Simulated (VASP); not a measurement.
GaAs3, 4 atoms in the cell. Symmetry: Fm-3m, No. 225, cubic system. Conventional cell: a = 7.150 Å, b = 7.150 Å, c = 7.150 Å, α = 90.00°, β = 90.00°, γ = 90.00°. Ga (site symmetry m-3m) has 14 As at 3.10 to 3.57 Å within 4.1 Å. Within 4.1 Å of As (site symmetry m-3m) lie 8 As at 3.10 Å and 6 Ga at 3.57 Å. Within 4.1 Å of As (site symmetry -43m) lie 4 Ga at 3.10 Å and 10 As at 3.10 to 3.57 Å. 

```yaml
Program: VASP 6.6.1
Task: single point
Functional: PBE
Potentials_or_basis: VASP PAW PBE potentials, release 64 (Ga_d, As)
Cutoff: 500 eV
k_mesh: 4 × 4 × 4
Occupations: gaussian, width 0.1 eV
Spin: no spin polarisation
Dipole_correction: no
Further_INCAR_settings: ALGO = Normal; EDIFF = 1e-06; NBANDS = 22
```

Potentials or basis: VASP PAW PBE potentials, release 64 (Ga_d, As).

Run with:

```bash
$ cat potpaw_PBE.64/Ga_d/POTCAR potpaw_PBE.64/As/POTCAR > POTCAR
$ mpirun -np 1 vasp_std > vasp.out
```

Hardware: 1 thread of Intel Xeon 8481C, with other jobs on the host.

Task: Estimate the wall time of this run.

Result: It took 24 s on 1 thread of Intel Xeon 8481C, on a shared host, peak memory 0.23 GiB. Counts: scf iterations 12, k points 8.
